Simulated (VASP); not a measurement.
# W3N4 (Pm-3m) in VASP: further runs

W3N4 is run at these levels: PBE, r2SCAN, LDA; tasks: single point, relaxation of cell and atoms.

All numbers are computed with VASP 6.6.1; they aren't measurements. Logs are shortened: lines on timing, memory, paths and dates and some standing lists are left out, and cuts for length are marked.

### 1 The cell of the first run

It takes space group Pm-3m (No. 221, cubic). The conventional cell has a = 4.215 Å, b = 4.215 Å, c = 4.215 Å, α = 90.00°, β = 90.00°, γ = 90.00°. Within 2.8 Å of W (site symmetry 4/mmm) lie 6 N at 2.11 Å. N (site symmetry m-3m) has 6 W at 2.11 Å within 2.8 Å. Within 2.8 Å of N (site symmetry 4/mmm) lie 4 W at 2.11 Å.

### 2 Single point, PBE

INCAR reads:

```
  PREC = Accurate
  ENCUT = 520
  EDIFF = 1E-6
  ISMEAR = 0
  SIGMA = 0.1
  LREAL = False
  LASPH = True
  NELM = 80
  ALGO = Normal
  ISIF = 2
  LWAVE = False
  LCHARG = False
  GGA = PE
  NBANDS = 40
```

KPOINTS reads:

```
regular mesh
0
Gamma
  10 10 10
```

POSCAR reads:

```
W3N4
1.0
    4.2152592160      0.0000000000      0.0000000000
    0.0000000000      4.2152592160      0.0000000000
    0.0000000000      0.0000000000      4.2152592160
W N
3 4
Direct
    0.5000000000      0.5000000000      0.0000000000
    0.0000000000      0.5000000000      0.5000000000
    0.5000000000      0.0000000000      0.5000000000
    0.5000000000      0.5000000000      0.5000000000
    0.5000000000      0.0000000000      0.0000000000
    0.0000000000      0.5000000000      0.0000000000
    0.0000000000      0.0000000000      0.5000000000
```

Potentials or basis: VASP PAW PBE potentials, release 64 (W_sv, N).

Run with:

```console
cat potpaw_PBE.64/W_sv/POTCAR potpaw_PBE.64/N/POTCAR > POTCAR
mpirun -np 1 vasp_std > vasp.out
```

OUTCAR:

```text
PREC = Accurate
   ENCUT = 520
   EDIFF = 1E-6
   ISMEAR = 0
   LREAL = False
   LASPH = True
   NELM = 80
   ISIF = 2
   GGA = PE

 ion  position               nearest neighbor table
   1  0.500  0.500  0.000-   4 2.11   5 2.11   6 2.11   4 2.11   5 2.11   6 2.11   3 2.98   3 2.98
                             3 2.98   2 2.98   3 2.98   2 2.98   2 2.98   2 2.98
   2  0.000  0.500  0.500-   4 2.11   6 2.11   7 2.11   6 2.11   7 2.11   4 2.11   3 2.98   3 2.98
                             1 2.98   1 2.98   3 2.98   1 2.98   1 2.98   3 2.98
   3  0.500  0.000  0.500-   4 2.11   5 2.11   7 2.11   5 2.11   4 2.11   7 2.11   2 2.98   1 2.98
                             2 2.98   1 2.98   1 2.98   2 2.98   1 2.98   2 2.98
   4  0.500  0.500  0.500-   1 2.11   2 2.11   3 2.11   1 2.11   3 2.11   2 2.11
   5  0.500  0.000  0.000-   1 2.11   3 2.11   3 2.11   1 2.11
   6  0.000  0.500  0.000-   1 2.11   2 2.11   2 2.11   1 2.11
   7  0.000  0.000  0.500-   2 2.11   3 2.11   2 2.11   3 2.11

  LATTYP: Found a simple cubic cell.
 ALAT       =     4.2152592160

  Lattice vectors:

 A1 = (   4.2152592160,   0.0000000000,   0.0000000000)
 A2 = (   0.0000000000,   4.2152592160,   0.0000000000)
 A3 = (   0.0000000000,   0.0000000000,   4.2152592160)

Analysis of symmetry for initial positions (statically):
=====================================================================
 Subroutine PRICEL returns:
 Original cell was already a primitive cell.

 Routine SETGRP: Setting up the symmetry group for a
 simple cubic supercell.

 Subroutine GETGRP returns: Found 48 space group operations
 (whereof 48 operations were pure point group operations)
 out of a pool of 48 trial point group operations.

The static configuration has the point symmetry O_h .

Analysis of symmetry for dynamics (positions and initial velocities):
=====================================================================
 Subroutine PRICEL returns:
 Original cell was already a primitive cell.

 Routine SETGRP: Setting up the symmetry group for a
 simple cubic supercell.

 Subroutine GETGRP returns: Found 48 space group operations
 (whereof 48 operations were pure point group operations)
 out of a pool of 48 trial point group operations.

The dynamic configuration has the point symmetry O_h .

 Subroutine INISYM returns: Found 48 space group operations
 (whereof 48 operations are pure point group operations),
 and found     1 'primitive' translations

----------------------------------------------------------------------------------------

                                     Primitive cell

  volume of cell :      74.8985

  direct lattice vectors                    reciprocal lattice vectors
     4.215259216  0.000000000  0.000000000     0.237233335  0.000000000  0.000000000
     0.000000000  4.215259216  0.000000000     0.000000000  0.237233335  0.000000000
     0.000000000  0.000000000  4.215259216     0.000000000  0.000000000  0.237233335

  length of vectors
     4.215259216  4.215259216  4.215259216     0.237233335  0.237233335  0.237233335

  position of ions in fractional coordinates (direct lattice)
     0.500000000  0.500000000  0.000000000
     0.000000000  0.500000000  0.500000000
     0.500000000  0.000000000  0.500000000
     0.500000000  0.500000000  0.500000000
     0.500000000  0.000000000  0.000000000
     0.000000000  0.500000000  0.000000000
     0.000000000  0.000000000  0.500000000

  ion indices of the primitive-cell ions
   primitive index   ion index
                 1           1
                 2           2
                 3           3
                 4           4
                 5           5
                 6           6
                 7           7

----------------------------------------------------------------------------------------

 KPOINTS: regular mesh

Automatic generation of k-mesh.
 Grid dimensions read from file:
 generate k-points for:   10   10   10

 Generating k-lattice:

  Cartesian coordinates                     Fractional coordinates (reciprocal lattice)
     0.023723333  0.000000000  0.000000000     0.100000000  0.000000000  0.000000000
     0.000000000  0.023723333  0.000000000     0.000000000  0.100000000  0.000000000
     0.000000000  0.000000000  0.023723333     0.000000000  0.000000000  0.100000000

  Length of vectors
     0.023723333  0.023723333  0.023723333

  Shift w.r.t. Gamma in fractional coordinates (k-lattice)
     0.000000000  0.000000000  0.000000000

 Subroutine IBZKPT returns following result:
 ===========================================

 Found     56 irreducible k-points:

 Following reciprocal coordinates:
            Coordinates               Weight
  0.000000  0.000000  0.000000      1.000000
  0.100000  0.000000  0.000000      6.000000
  0.200000  0.000000  0.000000      6.000000
  0.300000  0.000000  0.000000      6.000000
  0.400000  0.000000  0.000000      6.000000
  0.500000  0.000000  0.000000      3.000000
[... 16 lines left out ...]
  0.200000  0.100000  0.100000     24.000000
  0.300000  0.100000  0.100000     24.000000
 [... further k-points ...]
   k-points           NKPTS =     56   k-points in BZ     NKDIM =     56   number of bands    NBANDS=     40
   number of dos      NEDOS =    301   number of ions     NIONS =      7
   total plane-waves  NPLWV =  32768
   dimension x,y,z NGX =    32 NGY =   32 NGZ =   32
   dimension x,y,z NGXF=    64 NGYF=   64 NGZF=   64
   ions per type =               3   4
   NGX,Y,Z   is equivalent  to a cutoff of  12.62, 12.62, 12.62 a.u.
   NGXF,Y,Z  is equivalent  to a cutoff of  25.24, 25.24, 25.24 a.u.
 SYSTEM =  unknown system
   PREC   = accura    normal or accurate (medium, high low for compatibility)
   ISTART =      0    job   : 0-new  1-cont  2-samecut
   ICHARG =      2    charge: 1-file 2-atom 10-const
   ISPIN  =      1    spin polarized calculation?
   LNONCOLLINEAR =      F non collinear calculations
   LSORBIT =      F    spin-orbit coupling
   LASPH  =      T    aspherical Exc in radial PAW
   ENCUT  =  520.0 eV  38.22 Ry    6.18 a.u.   7.84  7.84  7.84*2*pi/ulx,y,z
   NELM   =     80;   NELMIN=  2; NELMDL= -5     # of ELM steps
   EDIFF  = 0.1E-05   stopping-criterion for ELM
   LREAL  =      F    real-space projection
   EDIFFG = 0.1E-04   stopping-criterion for IOM
   NSW    =      0    number of steps for IOM
   IBRION =     -1    ionic relax: 0-MD 1-quasi-New 2-CG
   NFREE  =      0    steps in history (QN), initial steepest desc. (CG)
   ISIF   =      2    stress and relaxation
   ISYM   =      2    0-nonsym 1-usesym 2-fastsym
   POTIM  = 0.5000    time-step for ionic-motion
   TEBEG  =    0.0;   TEEND  =   0.0 temperature during run
   PSTRESS=    0.0 pullay stress
   NELECT =      62.0000    total number of electrons
   NUPDOWN=      -1.0000    fix difference up-down
   EMIN   =  10.00;   EMAX   =-10.00  energy-range for DOS
   EFERMI =   0.00;   METHOD = LEGACY
   ISMEAR =     0;   SIGMA  =   0.10  broadening in eV -4-tet -1-fermi 0-gaus
   EFERMI_NEDOS =   21; number of points for ismear=-14 and -15
   IALGO  =     38    algorithm
   IMIX   =      4    mixing-type and parameters
     AMIX     =   0.40;   BMIX     =  1.00
     AMIX_MAG =   1.60;   BMIX_MAG =  1.00
  volume/ion in A,a.u.               =      10.70        72.21
  Fermi-wavevector in a.u.,A,eV,Ry     =   1.537144  2.904780 32.147988  2.362810
  Thomas-Fermi vector in A             =   2.643694
   LORBIT       =      0    0 simple, 1 ext, 2 COOP (PROOUT), +10 PAW based schemes
   GGA     = PE    functional components
   LHFCALC =     F    Hartree Fock is set to
   AEXX    =    0.0000 exact exchange contribution
   IVDW    =     0    specifies the selected vdW correction
   LEPSILON=     F    determine dielectric tensor
   LRPA    =     F    only Hartree local field effects (RPA)
 non-spin polarized calculation
 Gauss-broadening in eV      SIGMA  =   0.10
  energy-cutoff  :      520.00
  volume of cell :       74.90
 maximum number of plane-waves:      2040
 NGX is ok and might be reduce to    32
   NGX = 15   NGY = 15   NGZ = 15

 number of electron      61.9999992 magnetization

 Free energy of the ion-electron system (eV)
  ---------------------------------------------------
  ext. energy  EPLUGINS =         0.00000000
  ---------------------------------------------------
  free energy    TOTEN  =       -72.59995804 eV

  energy without entropy =      -72.58606685  energy(sigma->0) =      -72.59301244

 E-fermi :  10.5791     XC(G=0): -13.0015

 val. band max:       10.5753101918   @ k =   0.5000   0.0000   0.0000
 cond. band min:      10.5941441908   @ k =   0.5000   0.5000   0.2000
 fundamental gap:      0.0188339990
 Fermi energy:        10.5791490347

 k-point     1 :       0.0000    0.0000    0.0000
  band No.  band energies     occupation
      1     -65.2102      2.00000
      2     -65.1460      2.00000
      3     -65.1460      2.00000
      4     -29.7999      2.00000
      5     -29.7999      2.00000
      6     -29.7999      2.00000
[... 32 lines left out ...]
     39      13.1968      0.00000
     40      13.1968      0.00000

 k-point     2 :       0.1000    0.0000    0.0000
  band No.  band energies     occupation
      1     -65.2088      2.00000
      2     -65.1474      2.00000
      3     -65.1460      2.00000
      4     -29.7934      2.00000
      5     -29.7934      2.00000
      6     -29.7901      2.00000
[... 32 lines left out ...]
     39      13.1319      0.00000
     40      13.1976      0.00000

 k-point     3 :       0.2000    0.0000    0.0000
  band No.  band energies     occupation
      1     -65.2048      2.00000
      2     -65.1514      2.00000
      3     -65.1460      2.00000
      4     -29.7755      2.00000
      5     -29.7755      2.00000
      6     -29.7616      2.00000
[... 32 lines left out ...]
     39      12.9088      0.00000
     40      13.1995      0.00000

 k-point     4 :       0.3000    0.0000    0.0000
  band No.  band energies     occupation
      1     -65.1988      2.00000
      2     -65.1573      2.00000
      3     -65.1460      2.00000
      4     -29.7514      2.00000
      5     -29.7514      2.00000
      6     -29.7185      2.00000
[... 32 lines left out ...]
     39      12.8388      0.00000
     40      13.2019      0.00000
[... 772 lines left out ...]
     39      13.0801      0.00000
     40      13.1551      0.00000

 k-point    23 :       0.2000    0.1000    0.1000
  band No.  band energies     occupation
      1     -65.2022      2.00000
      2     -65.1518      2.00000
      3     -65.1480      2.00000
      4     -29.8304      2.00000
      5     -29.7384      2.00000
      6     -29.7062      2.00000
[... 32 lines left out ...]
     39      13.0689      0.00000
     40      13.4357      0.00000

 k-point    24 :       0.3000    0.1000    0.1000
  band No.  band energies     occupation
      1     -65.1965      2.00000
      2     -65.1575      2.00000
      3     -65.1480      2.00000
      4     -29.8258      2.00000
      5     -29.7143      2.00000
      6     -29.6514      2.00000
[... 32 lines left out ...]
     39      13.3809      0.00000
     40      13.6393      0.00000

 [... further k-points ...]

------------------------ aborting loop because EDIFF is reached ----------------------------------------

  FORCE on cell =-STRESS in cart. coord.  units (eV):
  Direction    XX          YY          ZZ          XY          YZ          ZX
  --------------------------------------------------------------------------------------
  -------------------------------------------------------------------------------------
  Total        0.6275713      0.6275713      0.6275713     -0.0000000     -0.0000000     -0.0000000
  in kB       13.4245823     13.4245823     13.4245823     -0.0000000     -0.0000000     -0.0000000
  external PRESSURE =      13.4245823 kB  Pullay stress =       0.0000000 kB

 VOLUME and BASIS-vectors are now :
 -----------------------------------------------------------------------------
  energy-cutoff  :      520.00
  volume of cell :       74.90
      direct lattice vectors                 reciprocal lattice vectors
     4.215259216  0.000000000  0.000000000     0.237233335  0.000000000  0.000000000
     0.000000000  4.215259216  0.000000000     0.000000000  0.237233335  0.000000000
     0.000000000  0.000000000  4.215259216     0.000000000  0.000000000  0.237233335

 POSITION                                       TOTAL-FORCE (eV/Angst)
 -----------------------------------------------------------------------------------
      2.10763      2.10763      0.00000         0.000000      0.000000      0.000000
      0.00000      2.10763      2.10763         0.000000      0.000000      0.000000
      2.10763      0.00000      2.10763         0.000000      0.000000      0.000000
      2.10763      2.10763      2.10763         0.000000      0.000000      0.000000
      2.10763      0.00000      0.00000         0.000000      0.000000      0.000000
      0.00000      2.10763      0.00000         0.000000      0.000000      0.000000
      0.00000      0.00000      2.10763         0.000000      0.000000      0.000000
 -----------------------------------------------------------------------------------
    total drift:                                0.000000     -0.000000     -0.000000

  FREE ENERGIE OF THE ION-ELECTRON SYSTEM (eV)
  ---------------------------------------------------
  free  energy   TOTEN  =       -72.5999580412 eV

  energy  without entropy=      -72.5860668464  energy(sigma->0) =      -72.59301244
```

It took 52 s on 1 thread of Intel Xeon 6975P-C (Granite Rapids), shared host; peak memory 0.24 GiB.

What came out:

```yaml
Free_energy: -72.6000 eV
Pressure: 1.3 GPa
Band_gap_on_the_k_mesh: zero (bands 31 and 32 overlap by 2.38 eV)
```

Caveat: spin-orbit coupling is left out, which moves the levels of the heavy elements.

### 3 Single point, r2SCAN

This run uses another cell than the first one, of 10.54 Å³/atom.

POSCAR: that of step 2 with these lines changed.

```diff
@@ -2,5 +2,5 @@
 1.0
-    4.2152592160      0.0000000000      0.0000000000
-    0.0000000000      4.2152592160      0.0000000000
-    0.0000000000      0.0000000000      4.2152592160
+    4.1944193828      0.0000000000      0.0000000000
+    0.0000000000      4.1944193828      0.0000000000
+    0.0000000000      0.0000000000      4.1944193828
 W N
```

INCAR.step1 reads:

```
  PREC = Accurate
  ENCUT = 520
  ISMEAR = 0
  SIGMA = 0.1
  LREAL = F
  LASPH = T
  NELM = 80
  NBANDS = 40
  GGA = PE
  ALGO = Normal
  EDIFF = 1E-4
  LWAVE = T
  LCHARG = F
```

INCAR.step2 reads:

```
  PREC = Accurate
  ENCUT = 520
  EDIFF = 1E-7
  ISMEAR = 0
  SIGMA = 0.1
  LREAL = F
  LASPH = T
  NELM = 80
  ALGO = Normal
  ISIF = 2
  LWAVE = F
  LCHARG = F
  METAGGA = R2SCAN
  LMIXTAU = T
  NBANDS = 40
  ISTART = 1
```

KPOINTS is that of step 2.

Potentials or basis: VASP PAW PBE potentials, release 64 (W_sv, N).

Run with:

```console
cat potpaw_PBE.64/W_sv/POTCAR potpaw_PBE.64/N/POTCAR > POTCAR
cp INCAR.step1 INCAR
mpirun -np 1 vasp_std > vasp.out
cp INCAR.step2 INCAR
mpirun -np 1 vasp_std > vasp.out
```

It took 3.1 min on 1 thread of Intel Xeon 6975P-C (Granite Rapids), shared host; peak memory 0.27 GiB.

It converged, with:

```yaml
Free_energy: -191.4279 eV
Pressure: 2.4 GPa
Band_gap_on_the_k_mesh: zero (bands 31 and 32 overlap by 2.44 eV)
```

Levels at points of the mesh, in eV from the Fermi level:
| k point | band 29 | band 30 | band 31 | band 32 | band 33 | band 34 |
| --- | --- | --- | --- | --- | --- | --- |
| (0.00, 0.00, 0.00) | -2.25 | -2.25 | -2.25 | -0.82 | -0.82 | -0.82 |
| (0.50, 0.00, 0.00) | -3.50 | -1.60 | -0.01 | -0.01 | 0.05 | 0.23 |
| (0.50, 0.50, 0.00) | -0.58 | 0.35 | 0.39 | 0.55 | 0.55 | 1.28 |
| (0.50, 0.50, 0.50) | 1.11 | 1.11 | 1.11 | 1.72 | 1.72 | 1.72 |

Caveat: the PAW data sets were made with another functional, which shifts forces and pressure a little; spin-orbit coupling is left out, which moves the levels of the heavy elements.

### 4 Relaxation of cell and atoms, LDA

This run uses another cell than the first one, of 10.01 Å³/atom.

INCAR reads:

```
PREC = Accurate
ENCUT = 600
EDIFF = 1E-7
ISMEAR = 0
SIGMA = 0.1
LREAL = False
LASPH = True
NELM = 80
ALGO = Normal
ISIF = 3
LWAVE = False
LCHARG = False
GGA = CA
IBRION = 2
NSW = 80
EDIFFG = -0.01
```

KPOINTS is that of step 3.

POSCAR: that of step 3 with these lines changed.

```diff
@@ -2,5 +2,5 @@
 1.0
-    4.1944193828      0.0000000000      0.0000000000
-    0.0000000000      4.1944193828      0.0000000000
-    0.0000000000      0.0000000000      4.1944193828
+    4.1220000000      0.0000000000      0.0000000000
+    0.0000000000      4.1220000000      0.0000000000
+    0.0000000000      0.0000000000      4.1220000000
 W N
```

Potentials or basis: VASP PAW LDA potentials, release 64 (W_sv, N).

Run with:

```console
cat potpaw_LDA.64/W_sv/POTCAR potpaw_LDA.64/N/POTCAR > POTCAR
mpirun -np 1 vasp_std > vasp.out
```

It took 4 min on 1 thread of Intel Xeon 6975P-C (Granite Rapids), shared host; peak memory 0.26 GiB.

It converged, with:

```yaml
Free_energy: -80.6813 eV
Relaxed_volume: 10.33 Å³/atom
Relaxed_cell: a = 4.166 Å, b = 4.166 Å, c = 4.166 Å, α = 90.00°, β = 90.00°, γ = 90.00°
Space_group_after_relaxing_to_0.1_Å: Pm-3m (No. 221)
Energy_gained_by_relaxing: 13.1 meV/atom
Ionic_steps: 4
Pressure_after_relaxing: 0.0 GPa
Band_gap_on_the_k_mesh: zero (bands 31 and 32 overlap by 2.57 eV)
```

Step by step:
```
step  energy change (eV)  largest force (eV/Å)  pressure (GPa)  volume (Å³)
   1              0.0000                0.0000           13.32        70.04
   2              0.5166                0.0000          -27.68        78.81
   3             -0.0914                0.0000           -0.42        72.38
   4             -0.0916                0.0000           -0.03        72.31
```

Final structure:
```yaml
crystal:
  lattice:
    - [4.16607, 0.00000, 0.00000]
    - [0.00000, 4.16607, 0.00000]
    - [0.00000, 0.00000, 4.16607]
  atoms:
    - { symbol: W, position: [0.50000, 0.50000, 0.00000] }
    - { symbol: W, position: [0.00000, 0.50000, 0.50000] }
    - { symbol: W, position: [0.50000, 0.00000, 0.50000] }
    - { symbol: N, position: [0.50000, 0.50000, 0.50000] }
    - { symbol: N, position: [0.50000, 0.00000, 0.00000] }
    - { symbol: N, position: [0.00000, 0.50000, 0.00000] }
    - { symbol: N, position: [0.00000, 0.00000, 0.50000] }
```

Levels at points of the mesh, in eV from the Fermi level:
| k point | band 27 | band 28 | band 29 | band 30 | band 31 | band 32 | band 33 | band 34 | band 35 | band 36 |
| --- | --- | --- | --- | --- | --- | --- | --- | --- | --- | --- |
| (0.00, 0.00, 0.00) | -3.38 | -3.38 | -2.08 | -2.08 | -2.08 | -0.85 | -0.85 | -0.85 | -0.33 | -0.33 |
| (0.50, 0.00, 0.00) | -3.58 | -3.58 | -3.37 | -1.70 | -0.04 | 0.00 | 0.00 | 0.24 | 0.24 | 2.09 |
| (0.50, 0.50, 0.00) | -5.57 | -1.44 | -0.54 | 0.34 | 0.38 | 0.55 | 0.55 | 1.31 | 1.31 | 2.28 |
| (0.50, 0.50, 0.50) | -2.82 | -2.82 | 1.17 | 1.17 | 1.17 | 1.73 | 1.73 | 1.73 | 2.70 | 2.70 |

Caveat: spin-orbit coupling is left out, which moves the levels of the heavy elements.

### 5 Overview

| task | level | potentials or basis | cell | cutoff (eV) | gap on the mesh (eV) | pressure (GPa) |
| --- | --- | --- | --- | --- | --- | --- |
| single point | PBE | VASP PAW PBE potentials, release 64 (W_sv, N) | a = 4.215 Å, 7 atoms | 520 | none | 1.3 |
| single point | r2SCAN | VASP PAW PBE potentials, release 64 (W_sv, N) | a = 4.194 Å, 7 atoms | 520 | none | 2.4 |
| relaxation of cell and atoms | LDA | VASP PAW LDA potentials, release 64 (W_sv, N) | relaxed from a = 4.122 Å, 7 atoms | 600 | none | 0.0 |

Alike in all rows: no spin polarisation; k mesh 10 × 10 × 10; smearing gaussian 0.1 eV.

Caveats: spin-orbit coupling is left out, which moves the levels of the heavy elements; the PAW data sets were made with another functional, which shifts forces and pressure a little (at least some runs).

Absolute energies hang on the potentials; compare differences alone.

The gap in the log of VASP goes by the Fermi energy; the results here count the filled bands.